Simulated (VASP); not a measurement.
# H22SO10 in VASP: further runs

The runs below take H22SO10 through single point, with LDA.

All numbers are computed with VASP 6.6.1; they aren't measurements. Logs are shortened: lines on timing, memory, paths and dates and some standing lists are left out, and cuts for length are marked.

### 1 The cell of the first run

The cell holds an amorphous packing of atoms, 33 atoms: a = 7.114 Å, b = 7.114 Å, c = 7.114 Å, α = 90.00°, β = 90.00°, γ = 90.00°.

### 2 Single point, LDA

File INCAR:

```
SYSTEM = H22SO10
PREC = Accurate
ENCUT = 520
EDIFF = 1E-6
ISMEAR = -1
SIGMA = 0.05
LREAL = Auto
LASPH = .True.
NELM = 120
ALGO = Normal
ISIF = 2
LWAVE = .False.
LCHARG = .False.
GGA = CA
NBANDS = 66
GGA_COMPAT = .False.
```

File KPOINTS:

```
regular mesh
0
Gamma
  1 1 1
  0 0 0
```

File POSCAR:

```
H22SO10
1.0
    7.1137870000      0.0000000000      0.0000000000
    0.0000000000      7.1137870000      0.0000000000
    0.0000000000      0.0000000000      7.1137870000
O H S
10 22 1
Direct
    0.7038023489      0.3763255774      0.4449809925
   -0.0225477653      0.1523239310      0.2518630372
    0.3591054947      0.5543882604      0.1783016556
    0.2047151538      0.4542728086      0.8320462786
    0.9605713525      0.6619821482      0.9859727315
    0.0942535952      0.7372444522      0.4827105450
    0.5595050850     -0.0583374228      0.5513659602
    0.4415791476      0.6094362960      0.6168866175
    0.2349240988      0.1371421438      0.5531933976
    0.7123772472      0.7187732779      0.2620123431
    0.7185483625      0.4927333360      0.3697468029
    0.8114524655      0.3059832969      0.4070968107
   -0.1495406033      0.1543903409      0.2092837472
   -0.0044280212      0.0168545952      0.2749309194
    0.3252276179      0.5231250247      0.0450955307
    0.2425712212      0.6024076909      0.2412217290
    0.1938629875      0.3261272793      0.7827616992
    0.3180162690      0.5154638451      0.7553641963
    0.9155882795      0.6983762657      0.8657695261
    1.0668016909      0.5730702929      0.9491709549
   -0.0209452434      0.6750694110      0.4254976990
    0.1825188187      0.6359903663      0.5306596894
    0.6339661280     -0.0839356028      0.4273110792
    0.4574497381      0.0269055005      0.5371822350
    0.4953058055      0.7477311311      0.5968410356
    0.5187251179      0.5051317955      0.5716505147
    0.1621218066      0.1770927356      0.4310081255
    0.1735362613      0.0179791720      0.5765424239
    0.5976563538      0.6585240744      0.2196720256
    0.8167660910      0.7090175739      0.1671261734
    0.6371290003      0.2831122158      0.9491006689
    0.5176005410      0.2827186139      1.1801871493
    0.5891236271      0.1433132592      1.0723683461
```

Potentials or basis: VASP PAW LDA potentials, release 64 (O, H, S).

On the command line:

```console
cat potpaw_LDA.64/O/POTCAR potpaw_LDA.64/H/POTCAR potpaw_LDA.64/S/POTCAR > POTCAR
mpirun -np 1 vasp_gam > vasp.out
```

OUTCAR:

```text
SYSTEM = H22SO10
   PREC = Accurate
   ENCUT = 520
   EDIFF = 1E-6
   ISMEAR = -1
   LREAL = Auto
   LASPH = .True.
   NELM = 120
   ISIF = 2
   GGA = CA

 ion  position               nearest neighbor table
   1  0.704  0.376  0.445-  12 0.95  11 0.99
   2  0.977  0.152  0.252-  13 0.95  14 0.99
   3  0.359  0.554  0.178-  16 1.00  15 1.00
   4  0.205  0.454  0.832-  17 0.98  18 1.07
   5  0.961  0.662  0.986-  19 0.95  20 1.02
   6  0.094  0.737  0.483-  22 1.01  21 1.02
   7  0.560  0.942  0.551-  24 0.95  23 1.05
   8  0.442  0.609  0.617-  26 0.98  25 1.07
   9  0.235  0.137  0.553-  28 0.97  27 1.05
  10  0.712  0.719  0.262-  29 0.97  30 1.01
  11  0.719  0.493  0.370-   1 0.99
  12  0.811  0.306  0.407-   1 0.95
  13  0.850  0.154  0.209-   2 0.95
  14  0.996  0.017  0.275-   2 0.99
  15  0.325  0.523  0.045-   3 1.00
  16  0.243  0.602  0.241-   3 1.00
[... 14 lines left out ...]
  31  0.637  0.283  0.949-  33 1.37
  32  0.518  0.283  0.180-  33 1.35
  33  0.589  0.143  0.072-  32 1.35  31 1.37

  LATTYP: Found a simple cubic cell.
 ALAT       =     7.1137870000

  Lattice vectors:

 A1 = (   7.1137870000,   0.0000000000,   0.0000000000)
 A2 = (   0.0000000000,   7.1137870000,   0.0000000000)
 A3 = (   0.0000000000,   0.0000000000,   7.1137870000)

Analysis of symmetry for initial positions (statically):
=====================================================================
 Subroutine PRICEL returns:
 Original cell was already a primitive cell.

 Routine SETGRP: Setting up the symmetry group for a
 simple cubic supercell.

 Subroutine GETGRP returns: Found  1 space group operations
 (whereof  1 operations were pure point group operations)
 out of a pool of 48 trial point group operations.

The static configuration has the point symmetry C_1 .

Analysis of symmetry for dynamics (positions and initial velocities):
=====================================================================
 Subroutine PRICEL returns:
 Original cell was already a primitive cell.

 Routine SETGRP: Setting up the symmetry group for a
 simple cubic supercell.

 Subroutine GETGRP returns: Found  1 space group operations
 (whereof  1 operations were pure point group operations)
 out of a pool of 48 trial point group operations.

The dynamic configuration has the point symmetry C_1 .

 Subroutine INISYM returns: Found  1 space group operations
 (whereof  1 operations are pure point group operations),
 and found     1 'primitive' translations

----------------------------------------------------------------------------------------

                                     Primitive cell

  volume of cell :     360.0001

  direct lattice vectors                    reciprocal lattice vectors
     7.113787000  0.000000000  0.000000000     0.140572103  0.000000000  0.000000000
     0.000000000  7.113787000  0.000000000     0.000000000  0.140572103  0.000000000
     0.000000000  0.000000000  7.113787000     0.000000000  0.000000000  0.140572103

  length of vectors
     7.113787000  7.113787000  7.113787000     0.140572103  0.140572103  0.140572103

  position of ions in fractional coordinates (direct lattice)
     0.703802349  0.376325577  0.444980992
     0.977452235  0.152323931  0.251863037
     0.359105495  0.554388260  0.178301656
     0.204715154  0.454272809  0.832046279
     0.960571352  0.661982148  0.985972731
     0.094253595  0.737244452  0.482710545
[... 25 lines left out ...]
     0.517600541  0.282718614  0.180187149
     0.589123627  0.143313259  0.072368346

  ion indices of the primitive-cell ions
   primitive index   ion index
                 1           1
                 2           2
                 3           3
                 4           4
                 5           5
                 6           6
[... 25 lines left out ...]
                32          32
                33          33

----------------------------------------------------------------------------------------

 KPOINTS: regular mesh

Automatic generation of k-mesh.
 Grid dimensions read from file:
 generate k-points for:    1    1    1

 Generating k-lattice:

  Cartesian coordinates                     Fractional coordinates (reciprocal lattice)
     0.140572103  0.000000000  0.000000000     1.000000000  0.000000000  0.000000000
     0.000000000  0.140572103  0.000000000     0.000000000  1.000000000  0.000000000
     0.000000000  0.000000000  0.140572103     0.000000000  0.000000000  1.000000000

  Length of vectors
     0.140572103  0.140572103  0.140572103

  Shift w.r.t. Gamma in fractional coordinates (k-lattice)
     0.000000000  0.000000000  0.000000000

 Subroutine IBZKPT returns following result:
 ===========================================

 Found      1 irreducible k-points:

 Following reciprocal coordinates:
            Coordinates               Weight
  0.000000  0.000000  0.000000      1.000000
   k-points           NKPTS =      1   k-points in BZ     NKDIM =      1   number of bands    NBANDS=     66
   number of dos      NEDOS =    301   number of ions     NIONS =     33
   total plane-waves  NPLWV = 157464
   dimension x,y,z NGX =    54 NGY =   54 NGZ =   54
   dimension x,y,z NGXF=   108 NGYF=  108 NGZF=  108
   ions per type =              10  22   1
   NGX,Y,Z   is equivalent  to a cutoff of  12.62, 12.62, 12.62 a.u.
   NGXF,Y,Z  is equivalent  to a cutoff of  25.24, 25.24, 25.24 a.u.
 SYSTEM =  H22SO10
   PREC   = accura    normal or accurate (medium, high low for compatibility)
   ISTART =      0    job   : 0-new  1-cont  2-samecut
   ICHARG =      2    charge: 1-file 2-atom 10-const
   ISPIN  =      1    spin polarized calculation?
   LNONCOLLINEAR =      F non collinear calculations
   LSORBIT =      F    spin-orbit coupling
   LASPH  =      T    aspherical Exc in radial PAW
   ENCUT  =  520.0 eV  38.22 Ry    6.18 a.u.  13.23 13.23 13.23*2*pi/ulx,y,z
   NELM   =    120;   NELMIN=  2; NELMDL= -5     # of ELM steps
   EDIFF  = 0.1E-05   stopping-criterion for ELM
   LREAL  =      T    real-space projection
   EDIFFG = 0.1E-04   stopping-criterion for IOM
   NSW    =      0    number of steps for IOM
   IBRION =     -1    ionic relax: 0-MD 1-quasi-New 2-CG
   NFREE  =      0    steps in history (QN), initial steepest desc. (CG)
   ISIF   =      2    stress and relaxation
   ISYM   =      2    0-nonsym 1-usesym 2-fastsym
   POTIM  = 0.5000    time-step for ionic-motion
   TEBEG  =    0.0;   TEEND  =   0.0 temperature during run
   PSTRESS=    0.0 pullay stress
   NELECT =      88.0000    total number of electrons
   NUPDOWN=      -1.0000    fix difference up-down
   EMIN   =  10.00;   EMAX   =-10.00  energy-range for DOS
   EFERMI =   0.00;   METHOD = LEGACY
   ISMEAR =    -1;   SIGMA  =   0.05  broadening in eV -4-tet -1-fermi 0-gaus
   EFERMI_NEDOS =   21; number of points for ismear=-14 and -15
   IALGO  =     38    algorithm
   IMIX   =      4    mixing-type and parameters
     AMIX     =   0.40;   BMIX     =  1.00
     AMIX_MAG =   1.60;   BMIX_MAG =  1.00
  volume/ion in A,a.u.               =      10.91        73.62
  Fermi-wavevector in a.u.,A,eV,Ry     =   1.023611  1.934344 14.255900  1.047779
  Thomas-Fermi vector in A             =   2.157354
   LORBIT       =      0    0 simple, 1 ext, 2 COOP (PROOUT), +10 PAW based schemes
   GGA     = CA    functional components
   LHFCALC =     F    Hartree Fock is set to
   AEXX    =    0.0000 exact exchange contribution
   IVDW    =     0    specifies the selected vdW correction
   LEPSILON=     F    determine dielectric tensor
   LRPA    =     F    only Hartree local field effects (RPA)
 non-spin polarized calculation
  energy-cutoff  :      520.00
  volume of cell :      360.00
 maximum number of plane-waves:      4886
 NGX is ok and might be reduce to    54
   NGX = 27   NGY = 27   NGZ = 27

 number of electron      88.0000001 magnetization

 Free energy of the ion-electron system (eV)
  ---------------------------------------------------
  ext. energy  EPLUGINS =         0.00000000
  ---------------------------------------------------
  free energy    TOTEN  =      -166.54093927 eV

  energy without entropy =     -166.54093927  energy(sigma->0) =     -166.54093927

 E-fermi :  -1.8716     XC(G=0):  -7.1831

 val. band max:       -3.1569397958   @ k =   0.0000   0.0000   0.0000
 cond. band min:       0.6044069692   @ k =   0.0000   0.0000   0.0000
 fundamental gap:      3.7613467650
 Fermi energy:        -1.8715962975

 k-point     1 :       0.0000    0.0000    0.0000
  band No.  band energies     occupation
      1     -22.6485      2.00000
      2     -22.3769      2.00000
      3     -22.1064      2.00000
      4     -21.9825      2.00000
      5     -21.8226      2.00000
      6     -21.7324      2.00000
[... 48 lines left out ...]
     55       5.5058      0.00000
     56       5.6005      0.00000
 [bands above 56 left out]

------------------------ aborting loop because EDIFF is reached ----------------------------------------

  FORCE on cell =-STRESS in cart. coord.  units (eV):
  Direction    XX          YY          ZZ          XY          YZ          ZX
  --------------------------------------------------------------------------------------
  -------------------------------------------------------------------------------------
  Total       -1.2660601     -2.8250486     -3.9292615     -1.7017628     -1.0608591      1.4730579
  in kB       -5.6345901    -12.5728559    -17.4871464     -7.5736814     -4.7213448      6.5558323
  external PRESSURE =     -11.8981974 kB  Pullay stress =       0.0000000 kB

 VOLUME and BASIS-vectors are now :
 -----------------------------------------------------------------------------
  energy-cutoff  :      520.00
  volume of cell :      360.00
      direct lattice vectors                 reciprocal lattice vectors
     7.113787000  0.000000000  0.000000000     0.140572103  0.000000000  0.000000000
     0.000000000  7.113787000  0.000000000     0.000000000  0.140572103  0.000000000
     0.000000000  0.000000000  7.113787000     0.000000000  0.000000000  0.140572103

 POSITION                                       TOTAL-FORCE (eV/Angst)
 -----------------------------------------------------------------------------------
      5.00670      2.67710      3.16550        -1.042809      1.109702      0.375753
      6.95339      1.08360      1.79170         2.298209     -0.589588      1.334893
      2.55460      3.94380      1.26840        -0.212435      0.161746      0.058308
      1.45630      3.23160      5.91900         1.213016      0.442762     -0.101701
      6.83330      4.70920      7.01400         0.492345     -0.341722      1.517200
      0.67050      5.24460      3.43390        -0.642590     -1.071436     -0.696450
[... 25 lines left out ...]
      3.68210      2.01120      1.28181        -0.266768      0.048116      0.421942
      4.19090      1.01950      0.51481        -0.073686      0.403031     -0.604792
 -----------------------------------------------------------------------------------
    total drift:                               -0.007024      0.005119     -0.002023

  FREE ENERGIE OF THE ION-ELECTRON SYSTEM (eV)
  ---------------------------------------------------
  free  energy   TOTEN  =      -166.5409392741 eV

  energy  without entropy=     -166.5409392741  energy(sigma->0) =     -166.54093927
```

It took 20 s on 1 thread of AMD EPYC 9R45 (Zen 5), shared host; peak memory 0.25 GiB.

What came out:

| Item | Value |
| --- | --- |
| Free energy | -166.5409 eV |
| Pressure | -1.2 GPa |
| Largest force | 3.836 eV/Å |
| Band gap on the k mesh | 3.76 eV |

Forces on the atoms (eV/Å):
```
O   -1.043  1.110  0.376
O    2.298 -0.590  1.335
O   -0.212  0.162  0.058
O    1.213  0.443 -0.102
O    0.492 -0.342  1.517
O   -0.643 -1.071 -0.696
O    2.909 -2.267 -1.053
O   -0.792  0.321  0.448
O   -0.772  1.178 -1.800
O    1.425  0.580  1.138
H   -0.124  0.426  0.052
H    1.241 -1.236 -0.025
H   -2.239  0.246 -1.216
H    0.231  0.091 -0.064
H   -0.248 -0.157  0.391
H    0.846 -0.052 -0.356
H   -0.061 -0.353 -0.114
H   -0.695  0.130  0.112
H   -0.676  0.607 -1.219
H   -0.334 -0.071 -0.113
H    0.963  0.575  0.840
H   -0.291  0.785 -0.178
H   -1.268  0.238  1.464
H   -1.655  1.577 -0.559
H    0.002 -0.470 -0.075
H    0.727 -0.081 -0.408
H    0.954 -0.239  1.597
H   -0.358 -0.979  0.295
H   -1.343 -0.300 -0.737
H   -0.271 -0.270 -0.707
H    0.065 -0.441 -0.018
H   -0.267  0.048  0.422
S   -0.074  0.403 -0.605
```

Stress tensor (GPa, compression positive):
```
-0.56 -0.76  0.66
-0.76 -1.26 -0.47
 0.66 -0.47 -1.75
```

Levels at points of the mesh, in eV from the valence-band top:
```
           k point  band 40  band 41  band 42  band 43  band 44  band 45  band 46  band 47  band 48  band 49
(0.00, 0.00, 0.00)    -1.13    -1.04    -0.96    -0.81     0.00     3.76     5.61     6.47     6.57     7.13
```

Caveat: the k points lie up to 0.88 Å⁻¹ apart.

(Part 1 of 2 ends here.)
